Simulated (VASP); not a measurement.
Runs of VASP 6.6.1 on Cr. The structure is that of space group Fd-3m (No. 227), or close to it. The cells are those of the table. This isn't the form of Cr at room conditions, which is bcc.

| cell | gap on the mesh (eV) | pressure (GPa) |
| --- | --- | --- |
| a = 3.681 Å, angles 60.0°, 2 atoms | none | -10.4 |
| a = 3.497 Å, angles 60.0°, 2 atoms | none | (b) |
| a = 3.545 Å, angles 60.0°, 2 atoms | none | 0.2 |
| a = 3.591 Å, angles 60.0°, 2 atoms | none | (a) |
| a = 3.448 Å, angles 60.0°, 2 atoms | none | 11.8 |

Alike in all rows: task single point; level PBEsol; potentials or basis VASP PAW PBE potentials, release 64 (Cr_pv); no spin polarisation; k mesh 12 × 12 × 12; cutoff (eV) 500; smearing fermi-dirac 0.1 eV.

Q: Estimate the missing entries.

A: (a) -4.0; (b) 5.4.

Caveats: the PAW data sets were made with another functional, which shifts forces and pressure a little; the run has no spin polarisation; the cell stands under tension (at least some runs); the cell stands under pressure (at least some runs).

A gap of «none» marks levels without a gap at the run's occupations.

Timing: 5 timed runs behind this (PBEsol single point; inputs of 2 atoms) took 35 to 41 s of wall time each (median 40 s), on one MPI rank of Intel Xeon 8259CL. Launch command: `mpirun -np 1 vasp_std > vasp.out`. The hosts were shared with other jobs, which can slow a run.
